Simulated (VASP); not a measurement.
Wanted: the native input for a VASP 6.6.1 run.

| Property | Result |
| --- | --- |
| Task | single point |
| Functional | PBEsol |
| Potentials or basis | VASP PAW PBE potentials, release 64 (Al, Ni_sv_GW) |
| Cutoff | 690 eV |
| k mesh | 14 × 14 × 14 |
| Occupations | gaussian, width 0.1 eV |
| Spin | no spin polarisation |
| Dipole correction | no |
| Further INCAR settings | ALGO = Normal; EDIFF = 1e-06; NBANDS = 18 |

The structure of AlNi lies in POSCAR:

```
AlNi
1.0
    2.8800444036      0.0000000000      0.0000000000
    0.0000000000      2.8800444036      0.0000000000
    0.0000000000      0.0000000000      2.7833266194
Al Ni
1 1
Direct
    0.0000000000      0.0000000000      0.0000000000
    0.5000000000      0.5000000000      0.5000000000
```

This cell differs from its parent crystal: uniaxial strain along c: -3.0 %.

The input as run:

INCAR

```
SYSTEM = AlNi
PREC = Accurate
ENCUT = 690
EDIFF = 1E-6
ISMEAR = 0
SIGMA = 0.1
LREAL = .False.
LASPH = .True.
NELM = 120
ALGO = Normal
ISIF = 2
LWAVE = .False.
LCHARG = .True.
GGA = PS
LELF = .True.
LVHAR = .True.
NBANDS = 18
GGA_COMPAT = .False.
```

KPOINTS

```
Automatic mesh
0
Gamma
  14 14 14
  0 0 0
```

Potentials or basis: VASP PAW PBE potentials, release 64 (Al, Ni_sv_GW).

Launch:

```bash
$ cat potpaw_PBE.64/Al/POTCAR potpaw_PBE.64/Ni_sv_GW/POTCAR > POTCAR
$ mpirun -np 1 vasp_std > vasp.out
```

It gave:

The pressure is 2.4 GPa and the band gap on the k mesh is zero (an odd number of electrons rules out a gap without spin polarisation).

Caveat: the cell differs from its parent crystal (uniaxial strain along c: -3.0 %); the PAW data sets were made with another functional, which shifts forces and pressure a little.

Run time: 2.4 min on 1 thread of Intel(R) Xeon(R) Platinum 8488C (Sapphire Rapids), with other jobs on the host, peak memory 0.34 GiB.
